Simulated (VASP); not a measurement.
# I: relaxation of cell and atoms with PBE

Crystal: I.

```
CELL_PARAMETERS angstrom
0.00000 2.50889 2.50889
2.50889 0.00000 2.50889
2.50889 2.50889 0.00000
ATOMIC_POSITIONS crystal
I 0.00000 0.00000 0.00000
```

```json
{"Program": "VASP 6.6.1", "Task": "relaxation of cell and atoms", "Functional": "PBE", "Potentials or basis": "VASP PAW PBE potentials, release 64 (I)", "Cutoff": "500 eV", "k mesh": "13 × 13 × 13", "Occupations": "fermi-dirac, width 0.08 eV", "Spin": "no spin polarisation", "Target pressure": "3.4 GPa", "Dipole correction": "no", "Further INCAR settings": "ALGO = Normal; EDIFF = 1e-07; IBRION = 2; EDIFFG = -0.005; NSW = 60; ISIF = 3"}
```

The relaxed volume is 31.51 Å³/atom and the relaxed cell is a = 3.545 Å, b = 3.545 Å, c = 3.545 Å, α = 60.00°, β = 60.00°, γ = 60.00°. The space group after relaxing (to 0.1 Å) is Fm-3m (No. 225), the energy change on relaxing (the run minimises the enthalpy) is +1.6 meV/atom and the ionic steps are 2. The pressure after relaxing is 3.4 GPa and the band gap on the k mesh is zero (an odd number of electrons rules out a gap without spin polarisation).

Step by step:
```tsv
step	energy change (eV)	largest force (eV/Å)	pressure (GPa)	volume (Å³)
1	0.0000	0.0000	3.32	31.58
2	0.0016	0.0000	3.41	31.51
```

Final structure:
```xyz
1
Lattice="0.0000 2.5069 2.5069 2.5069 0.0000 2.5069 2.5069 2.5069 0.0000" Properties=species:S:1:pos:R:3 pbc="T T T"
I     0.0000    0.0000    0.0000
```

Levels at points of the mesh, in eV from the Fermi level:
```
           k point  band 1  band 2  band 3  band 4  band 5  band 6  band 7
(0.00, 0.00, 0.00)  -14.14    1.23    1.23    1.23    7.84    9.62    9.62
```

It took 33 s on 1 thread of Intel Xeon 8481C (shared host), peak memory 0.17 GiB.

Caveat: the cell is relaxed towards a set pressure, so the run minimises the enthalpy, not the energy; spin-orbit coupling is left out, which moves the levels of the heavy elements; an odd number of electrons without spin polarisation forces a metal; a magnetic or distorted state may lie lower.
